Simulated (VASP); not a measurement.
# TePb (Fm-3m) in VASP: a series of runs, part 2 of 2

VASP 6.6.1.

### 4 Single point, PBE (36.86 Å³/atom)

This run uses another cell than the first one, of 36.86 Å³/atom.

INCAR

```
  PREC = Accurate
  ENCUT = 500
  EDIFF = 1E-6
  ISMEAR = 0
  SIGMA = 0.05
  LREAL = False
  LASPH = True
  NELM = 120
  ALGO = Normal
  ISIF = 2
  LWAVE = False
  LCHARG = False
  GGA = PE
  NBANDS = 17
  GGA_COMPAT = False
```

KPOINTS

```
Automatic mesh
0
Gamma
  10 10 10
```

POSCAR

```
TePb
1.0
    0.0000000000      3.3280001886      3.3280001886
    3.3280001886      0.0000000000      3.3280001886
    3.3280001886      3.3280001886      0.0000000000
Te Pb
1 1
Direct
    0.5000000000      0.5000000000      0.5000000000
    0.0000000000      0.0000000000      0.0000000000
```

Potentials or basis: VASP PAW PBE potentials, release 64 (Te, Pb_d).

The run is started by

```console
cat potpaw_PBE.64/Te/POTCAR potpaw_PBE.64/Pb_d/POTCAR > POTCAR
mpirun -np 1 vasp_std > vasp.out
```

OUTCAR:

```text
PREC = Accurate
   ENCUT = 500
   EDIFF = 1E-6
   ISMEAR = 0
   LREAL = False
   LASPH = True
   NELM = 120
   ISIF = 2
   GGA = PE

 ion  position               nearest neighbor table
   1  0.500  0.500  0.500-   2 3.33   2 3.33   2 3.33   2 3.33   2 3.33   2 3.33
   2  0.000  0.000  0.000-   1 3.33   1 3.33   1 3.33   1 3.33   1 3.33   1 3.33

  LATTYP: Found a face centered cubic cell.
 ALAT       =     6.6560003772

  Lattice vectors:

 A1 = (   0.0000000000,   3.3280001886,   3.3280001886)
 A2 = (   3.3280001886,   0.0000000000,   3.3280001886)
 A3 = (   3.3280001886,   3.3280001886,   0.0000000000)

Analysis of symmetry for initial positions (statically):
=====================================================================
 Subroutine PRICEL returns:
 Original cell was already a primitive cell.

 Routine SETGRP: Setting up the symmetry group for a
 face centered cubic supercell.

 Subroutine GETGRP returns: Found 48 space group operations
 (whereof 48 operations were pure point group operations)
 out of a pool of 48 trial point group operations.

The static configuration has the point symmetry O_h .

[... 160 lines left out ...]

 E-fermi :   4.7642     XC(G=0):  -8.9064

 val. band max:        4.5216544154   @ k =   0.5000   0.0000   0.0000
 cond. band min:       5.4198282865   @ k =   0.5000   0.0000   0.0000
 fundamental gap:      0.8981738711
 Fermi energy:         4.7641737549

 k-point     1 :       0.0000    0.0000    0.0000
  band No.  band energies     occupation
      1     -12.0739      2.00000
      2     -12.0739      2.00000
      3     -12.0708      2.00000
      4     -12.0708      2.00000
      5     -12.0708      2.00000
      6      -6.7950      2.00000
[... 457 lines left out ...]
      4     -12.0575      2.00000
      5     -12.0567      2.00000
      6      -5.7387      2.00000
[... 9 lines left out ...]
     16      14.0712      0.00000
     17      14.5861      0.00000

 [... further k-points ...]

------------------------ aborting loop because EDIFF is reached ----------------------------------------

  FORCE on cell =-STRESS in cart. coord.  units (eV):
  Direction    XX          YY          ZZ          XY          YZ          ZX
  --------------------------------------------------------------------------------------
  -------------------------------------------------------------------------------------
  Total       -0.6609640     -0.6609640     -0.6609640      0.0000000     -0.0000000      0.0000000
  in kB      -14.3650901    -14.3650901    -14.3650901      0.0000000     -0.0000000      0.0000000
  external PRESSURE =     -14.3650901 kB  Pullay stress =       0.0000000 kB

 VOLUME and BASIS-vectors are now :
 -----------------------------------------------------------------------------
  energy-cutoff  :      500.00
  volume of cell :       73.72
      direct lattice vectors                 reciprocal lattice vectors
     0.000000000  3.328000189  3.328000189    -0.150240376  0.150240376  0.150240376
     3.328000189  0.000000000  3.328000189     0.150240376 -0.150240376  0.150240376
     3.328000189  3.328000189  0.000000000     0.150240376  0.150240376 -0.150240376

 POSITION                                       TOTAL-FORCE (eV/Angst)
 -----------------------------------------------------------------------------------
      3.32800      3.32800      3.32800        -0.000000     -0.000000     -0.000000
      0.00000      0.00000      0.00000         0.000000      0.000000      0.000000
 -----------------------------------------------------------------------------------
    total drift:                               -0.000000      0.000000      0.000000

  FREE ENERGIE OF THE ION-ELECTRON SYSTEM (eV)
  ---------------------------------------------------
  free  energy   TOTEN  =        -7.5102923942 eV

  energy  without entropy=       -7.5102923942  energy(sigma->0) =       -7.51029239
```

OSZICAR:

```text
N       E                     dE             d eps       ncg     rms          rms(c)
DAV:   1     0.148752499922E+03    0.14875E+03   -0.88779E+03  1598   0.107E+03
DAV:   2     0.290180914877E+01   -0.14585E+03   -0.14151E+03  1682   0.282E+02
DAV:   3    -0.739695463216E+01   -0.10299E+02   -0.10253E+02  2115   0.819E+01
DAV:   4    -0.766844161924E+01   -0.27149E+00   -0.27136E+00  2119   0.155E+01
DAV:   5    -0.767681470116E+01   -0.83731E-02   -0.83729E-02  2271   0.228E+00    0.279E+00
DAV:   6    -0.751175561138E+01    0.16506E+00   -0.38136E-01  2246   0.392E+00    0.166E+00
DAV:   7    -0.750784681537E+01    0.39088E-02   -0.96377E-02  1899   0.140E+00    0.875E-01
DAV:   8    -0.751064948845E+01   -0.28027E-02   -0.12408E-02  1896   0.111E+00    0.176E-01
DAV:   9    -0.751022426944E+01    0.42522E-03   -0.23033E-03  2276   0.456E-01    0.627E-02
DAV:  10    -0.751028644396E+01   -0.62175E-04   -0.18834E-04  1923   0.843E-02    0.240E-02
DAV:  11    -0.751029196443E+01   -0.55205E-05   -0.34496E-05  2180   0.448E-02    0.678E-03
DAV:  12    -0.751029239418E+01   -0.42975E-06   -0.26261E-06  1988   0.158E-02
   1 F= -.75102924E+01 E0= -.75102924E+01  d E =-.684122E-14
```

stdout:

```text
POSCAR found type information on POSCAR TePb
 POSCAR found :  2 types and       2 ions
 scaLAPACK will be used
 LDA part: xc-table for (Slater+PW92), standard interpolation
 POSCAR, INCAR and KPOINTS ok, starting setup
 FFT: planning ... GRIDC
 FFT: planning ... GRID_SOFT
 FFT: planning ... GRID
 WAVECAR not read
 entering main loop
```

It took 49 s on 1 thread of Intel Xeon 8481C, shared host; peak memory 0.23 GiB.

What came out:

```yaml
Free_energy: -7.5103 eV
Pressure: -1.4 GPa
Band_gap_on_the_k_mesh: 0.90 eV
```

Levels at points of the mesh, in eV from the valence-band top:
```csv
k point,band 8,band 9,band 10,band 11,band 12,band 13
"(0.00, 0.00, 0.00)",-1.02,-1.02,-1.02,3.98,3.98,3.98
"(0.50, 0.00, 0.00)",-0.61,-0.61,0.00,0.90,1.48,1.48
"(0.50, 0.50, 0.00)",-3.82,-2.30,-2.30,3.67,5.16,5.16
```

Caveat: spin-orbit coupling is left out, which moves the levels of the heavy elements. A k mesh can miss the band edges.

### 5 Summary

```tsv
cell	gap on the mesh (eV)	pressure (GPa)
a = 4.518 Å, angles 60.0°, 2 atoms	0.66	3.8
a = 4.583 Å, angles 60.0°, 2 atoms	0.75	1.7
a = 4.707 Å, angles 60.0°, 2 atoms	0.90	-1.4
```

Alike in all rows: task single point; level PBE; potentials or basis VASP PAW PBE potentials, release 64 (Te, Pb_d); no spin polarisation; k mesh 10 × 10 × 10; cutoff (eV) 500; smearing gaussian 0.05 eV.

Caveats: spin-orbit coupling is left out, which moves the levels of the heavy elements; the cell stands under pressure (at least some runs).

Total energies depend on the potentials used, so only differences within one code and one set of settings carry meaning.
